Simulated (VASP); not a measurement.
# CoW3 (P4/mmm) in VASP: single point with PBE

Aim: the single point of CoW3 with PBE.

Program: VASP 6.6.1. These are calculated values, not measurements. Logs are shortened: lines on timing, memory, paths and dates and some standing lists are left out, and cuts for length are marked.

**1. The cell of the first run**

Symmetry: P4/mmm, No. 123, tetragonal system. The conventional cell has a = 3.899 Å, b = 3.899 Å, c = 4.094 Å, α = 90.00°, β = 90.00°, γ = 90.00°. Within 3.6 Å of Co (site symmetry 4/mmm) lie 12 W at 2.76 to 2.83 Å. Within 3.6 Å of W (site symmetry mmm) lie 8 W at 2.76 to 2.83 Å and 4 Co at 2.83 Å. Within 3.6 Å of W (site symmetry 4/mmm) lie 4 Co at 2.76 Å and 8 W at 2.83 Å.

**2. Single point, PBE (strain +0.000 along x and y, +0.050 along z)**

File INCAR:

```
SYSTEM = CoW3
  PREC = Accurate
  ENCUT = 520
  EDIFF = 1E-6
  ISMEAR = 0
  SIGMA = 0.15
  LREAL = .False.
  LASPH = .True.
  NELM = 100
  ALGO = Fast
  ISIF = 2
  LWAVE = .False.
  LCHARG = .False.
  GGA = PE
  NBANDS = 34
```

File KPOINTS:

```
regular mesh
0
Gamma
  12 12 12
  0 0 0
```

File POSCAR:

```
CoW3
1.0
    3.8992073914      0.0000000000      0.0000000000
    0.0000000000      3.8992073914      0.0000000000
    0.0000000000      0.0000000000      4.0941677610
Co W
1 3
Direct
    0.0000000000      0.0000000000      0.0000000000
    0.0000000000      0.5000000000      0.5000000000
    0.5000000000      0.0000000000      0.5000000000
    0.5000000000      0.5000000000      0.0000000000
```

Potentials or basis: VASP PAW PBE potentials, release 64 (Co, W_sv).

Launch:

```
> cat potpaw_PBE.64/Co/POTCAR potpaw_PBE.64/W_sv/POTCAR > POTCAR
> mpirun -np 1 vasp_std > vasp.out
```

OUTCAR:

```text
SYSTEM = CoW3
   PREC = Accurate
   ENCUT = 520
   EDIFF = 1E-6
   ISMEAR = 0
   LREAL = .False.
   LASPH = .True.
   NELM = 100
   ISIF = 2
   GGA = PE

 ion  position               nearest neighbor table
   1  0.000  0.000  0.000-   4 2.76   4 2.76   4 2.76   4 2.76   3 2.83   2 2.83   3 2.83   2 2.83
                             3 2.83   2 2.83   3 2.83   2 2.83
   2  0.000  0.500  0.500-   3 2.76   3 2.76   3 2.76   3 2.76   4 2.83   1 2.83   1 2.83   1 2.83
                             4 2.83   4 2.83   4 2.83   1 2.83
   3  0.500  0.000  0.500-   2 2.76   2 2.76   2 2.76   2 2.76   4 2.83   1 2.83   4 2.83   4 2.83
                             1 2.83   4 2.83   1 2.83   1 2.83
   4  0.500  0.500  0.000-   1 2.76   1 2.76   1 2.76   1 2.76   3 2.83   2 2.83   3 2.83   3 2.83
                             3 2.83   2 2.83   2 2.83   2 2.83

  LATTYP: Found a simple tetragonal cell.
 ALAT       =     3.8992073914
 C/A-ratio  =     1.0500000000

  Lattice vectors:

 A1 = (   3.8992073914,   0.0000000000,   0.0000000000)
 A2 = (   0.0000000000,   3.8992073914,   0.0000000000)
 A3 = (   0.0000000000,   0.0000000000,   4.0941677610)

Analysis of symmetry for initial positions (statically):
=====================================================================
 Subroutine PRICEL returns:
 Original cell was already a primitive cell.

 Routine SETGRP: Setting up the symmetry group for a
 simple tetragonal supercell.

 Subroutine GETGRP returns: Found 16 space group operations
 (whereof 16 operations were pure point group operations)
 out of a pool of 16 trial point group operations.

The static configuration has the point symmetry D_4h.

Analysis of symmetry for dynamics (positions and initial velocities):
=====================================================================
 Subroutine PRICEL returns:
 Original cell was already a primitive cell.

 Routine SETGRP: Setting up the symmetry group for a
 simple tetragonal supercell.

 Subroutine GETGRP returns: Found 16 space group operations
 (whereof 16 operations were pure point group operations)
 out of a pool of 16 trial point group operations.

The dynamic configuration has the point symmetry D_4h.

 Subroutine INISYM returns: Found 16 space group operations
 (whereof 16 operations are pure point group operations),
 and found     1 'primitive' translations

----------------------------------------------------------------------------------------

                                     Primitive cell

  volume of cell :      62.2470

  direct lattice vectors                    reciprocal lattice vectors
     3.899207391  0.000000000  0.000000000     0.256462378  0.000000000  0.000000000
     0.000000000  3.899207391  0.000000000     0.000000000  0.256462378  0.000000000
     0.000000000  0.000000000  4.094167761     0.000000000  0.000000000  0.244249884

  length of vectors
     3.899207391  3.899207391  4.094167761     0.256462378  0.256462378  0.244249884

  position of ions in fractional coordinates (direct lattice)
     0.000000000  0.000000000  0.000000000
     0.000000000  0.500000000  0.500000000
     0.500000000  0.000000000  0.500000000
     0.500000000  0.500000000  0.000000000

  ion indices of the primitive-cell ions
   primitive index   ion index
                 1           1
                 2           2
                 3           3
                 4           4

----------------------------------------------------------------------------------------

 KPOINTS: regular mesh

Automatic generation of k-mesh.
 Grid dimensions read from file:
 generate k-points for:   12   12   12

 Generating k-lattice:

  Cartesian coordinates                     Fractional coordinates (reciprocal lattice)
     0.021371865  0.000000000  0.000000000     0.083333333  0.000000000  0.000000000
     0.000000000  0.021371865  0.000000000     0.000000000  0.083333333  0.000000000
     0.000000000  0.000000000  0.020354157     0.000000000  0.000000000  0.083333333

  Length of vectors
     0.021371865  0.021371865  0.020354157

  Shift w.r.t. Gamma in fractional coordinates (k-lattice)
     0.000000000  0.000000000  0.000000000

 Subroutine IBZKPT returns following result:
 ===========================================

 Found    196 irreducible k-points:

 Following reciprocal coordinates:
            Coordinates               Weight
  0.000000  0.000000  0.000000      1.000000
  0.083333  0.000000  0.000000      4.000000
  0.166667  0.000000  0.000000      4.000000
  0.250000  0.000000  0.000000      4.000000
  0.333333  0.000000  0.000000      4.000000
  0.416667  0.000000  0.000000      4.000000
[... 16 lines left out ...]
  0.333333  0.333333  0.000000      4.000000
  0.416667  0.333333  0.000000      8.000000
 [... further k-points ...]
   k-points           NKPTS =    196   k-points in BZ     NKDIM =    196   number of bands    NBANDS=     34
   number of dos      NEDOS =    301   number of ions     NIONS =      4
   total plane-waves  NPLWV =  27000
   dimension x,y,z NGX =    30 NGY =   30 NGZ =   30
   dimension x,y,z NGXF=    60 NGYF=   60 NGZF=   60
   ions per type =               1   3
   NGX,Y,Z   is equivalent  to a cutoff of  12.79, 12.79, 12.18 a.u.
   NGXF,Y,Z  is equivalent  to a cutoff of  25.58, 25.58, 24.36 a.u.
 SYSTEM =  CoW3
   PREC   = accura    normal or accurate (medium, high low for compatibility)
   ISTART =      0    job   : 0-new  1-cont  2-samecut
   ICHARG =      2    charge: 1-file 2-atom 10-const
   ISPIN  =      1    spin polarized calculation?
   LNONCOLLINEAR =      F non collinear calculations
   LSORBIT =      F    spin-orbit coupling
   LASPH  =      T    aspherical Exc in radial PAW
   ENCUT  =  520.0 eV  38.22 Ry    6.18 a.u.   7.25  7.25  7.61*2*pi/ulx,y,z
   NELM   =    100;   NELMIN=  2; NELMDL= -5     # of ELM steps
   EDIFF  = 0.1E-05   stopping-criterion for ELM
   LREAL  =      F    real-space projection
   EDIFFG = 0.1E-04   stopping-criterion for IOM
   NSW    =      0    number of steps for IOM
   IBRION =     -1    ionic relax: 0-MD 1-quasi-New 2-CG
   NFREE  =      0    steps in history (QN), initial steepest desc. (CG)
   ISIF   =      2    stress and relaxation
   ISYM   =      2    0-nonsym 1-usesym 2-fastsym
   POTIM  = 0.5000    time-step for ionic-motion
   TEBEG  =    0.0;   TEEND  =   0.0 temperature during run
   PSTRESS=    0.0 pullay stress
   NELECT =      51.0000    total number of electrons
   NUPDOWN=      -1.0000    fix difference up-down
   EMIN   =  10.00;   EMAX   =-10.00  energy-range for DOS
   EFERMI =   0.00;   METHOD = LEGACY
   ISMEAR =     0;   SIGMA  =   0.15  broadening in eV -4-tet -1-fermi 0-gaus
   EFERMI_NEDOS =   21; number of points for ismear=-14 and -15
   IALGO  =     68    algorithm
   IMIX   =      4    mixing-type and parameters
     AMIX     =   0.40;   BMIX     =  1.00
     AMIX_MAG =   1.60;   BMIX_MAG =  1.00
  volume/ion in A,a.u.               =      15.56       105.02
  Fermi-wavevector in a.u.,A,eV,Ry     =   1.531882  2.894838 31.928302  2.346664
  Thomas-Fermi vector in A             =   2.639165
   LORBIT       =      0    0 simple, 1 ext, 2 COOP (PROOUT), +10 PAW based schemes
   GGA     = PE    functional components
   LHFCALC =     F    Hartree Fock is set to
   AEXX    =    0.0000 exact exchange contribution
   IVDW    =     0    specifies the selected vdW correction
   LEPSILON=     F    determine dielectric tensor
   LRPA    =     F    only Hartree local field effects (RPA)
 non-spin polarized calculation
 RMM-DIIS sequential band-by-band and
 Gauss-broadening in eV      SIGMA  =   0.15
  energy-cutoff  :      520.00
  volume of cell :       62.25
 maximum number of plane-waves:      1704
 NGX is ok and might be reduce to    30
   NGX = 15   NGY = 15   NGZ = 15

 number of electron      51.0000028 magnetization

 Free energy of the ion-electron system (eV)
  ---------------------------------------------------
  ext. energy  EPLUGINS =         0.00000000
  ---------------------------------------------------
  free energy    TOTEN  =       -44.75185614 eV

  energy without entropy =      -44.69542929  energy(sigma->0) =      -44.72364271

 E-fermi :   9.8846     XC(G=0): -13.2249

 val. band max:        9.8803783142   @ k =   0.5000   0.4167   0.1667
 cond. band min:       9.8854396834   @ k =   0.1667   0.1667   0.4167
 fundamental gap:      0.0050613692
 Fermi energy:         9.8845767429

 k-point     1 :       0.0000    0.0000    0.0000
  band No.  band energies     occupation
      1     -63.9252      2.00000
      2     -63.8055      2.00000
      3     -63.7352      2.00000
      4     -28.4950      2.00000
      5     -28.4918      2.00000
      6     -28.4918      2.00000
[... 26 lines left out ...]
     33      15.1782      0.00000
     34      15.7700      0.00000

 k-point     2 :       0.0833    0.0000    0.0000
  band No.  band energies     occupation
      1     -63.9238      2.00000
      2     -63.8052      2.00000
      3     -63.7370      2.00000
      4     -28.4865      2.00000
      5     -28.4822      2.00000
      6     -28.4788      2.00000
[... 26 lines left out ...]
     33      15.0159      0.00000
     34      15.7818      0.00000

 k-point     3 :       0.1667    0.0000    0.0000
  band No.  band energies     occupation
      1     -63.9197      2.00000
      2     -63.8039      2.00000
      3     -63.7423      2.00000
      4     -28.4621      2.00000
      5     -28.4546      2.00000
      6     -28.4404      2.00000
[... 26 lines left out ...]
     33      14.5723      0.00000
     34      15.9924      0.00000
[... 704 lines left out ...]
 k-point    23 :       0.3333    0.3333    0.0000
  band No.  band energies     occupation
      1     -63.8956      2.00000
      2     -63.7941      2.00000
      3     -63.7754      2.00000
      4     -28.4713      2.00000
      5     -28.2764      2.00000
      6     -28.2534      2.00000
[... 26 lines left out ...]
     33      13.5621      0.00000
     34      13.8797      0.00000

 k-point    24 :       0.4167    0.3333    0.0000
  band No.  band energies     occupation
      1     -63.8922      2.00000
      2     -63.7914      2.00000
      3     -63.7813      2.00000
      4     -28.4548      2.00000
      5     -28.3512      2.00000
      6     -28.2046      2.00000
[... 26 lines left out ...]
     33      13.2761      0.00000
     34      13.7950      0.00000

 [... further k-points ...]

------------------------ aborting loop because EDIFF is reached ----------------------------------------

  FORCE on cell =-STRESS in cart. coord.  units (eV):
  Direction    XX          YY          ZZ          XY          YZ          ZX
  --------------------------------------------------------------------------------------
  -------------------------------------------------------------------------------------
  Total       -4.3471478     -4.3471478     -4.9882511      0.0000000     -0.0000000      0.0000000
  in kB     -111.8913949   -111.8913949   -128.3927751      0.0000000     -0.0000000      0.0000000
  external PRESSURE =    -117.3918550 kB  Pullay stress =       0.0000000 kB

 VOLUME and BASIS-vectors are now :
 -----------------------------------------------------------------------------
  energy-cutoff  :      520.00
  volume of cell :       62.25
      direct lattice vectors                 reciprocal lattice vectors
     3.899207391  0.000000000  0.000000000     0.256462378  0.000000000  0.000000000
     0.000000000  3.899207391  0.000000000     0.000000000  0.256462378  0.000000000
     0.000000000  0.000000000  4.094167761     0.000000000  0.000000000  0.244249884

 POSITION                                       TOTAL-FORCE (eV/Angst)
 -----------------------------------------------------------------------------------
      0.00000      0.00000      0.00000         0.000000      0.000000      0.000000
      0.00000      1.94960      2.04708         0.000000      0.000000      0.000000
      1.94960      0.00000      2.04708         0.000000      0.000000      0.000000
      1.94960      1.94960      0.00000         0.000000      0.000000      0.000000
 -----------------------------------------------------------------------------------
    total drift:                                0.000000      0.000000     -0.000000

  FREE ENERGIE OF THE ION-ELECTRON SYSTEM (eV)
  ---------------------------------------------------
  free  energy   TOTEN  =       -44.7518561386 eV

  energy  without entropy=      -44.6954292901  energy(sigma->0) =      -44.72364271
```

Wall time 3.9 min (1 thread of Intel Xeon 6975P-C (Granite Rapids), shared host); peak memory 0.42 GiB.

What came out:

```yaml
Free_energy: -44.7519 eV
Pressure: -11.7 GPa
Band_gap_on_the_k_mesh: zero (an odd number of electrons rules out a gap without spin polarisation)
```

Caveat: the cell differs from its parent crystal (strain +0.000 along x and y, +0.050 along z); the cell stands under tension; spin-orbit coupling is left out, which moves the levels of the heavy elements; the run has no spin polarisation.
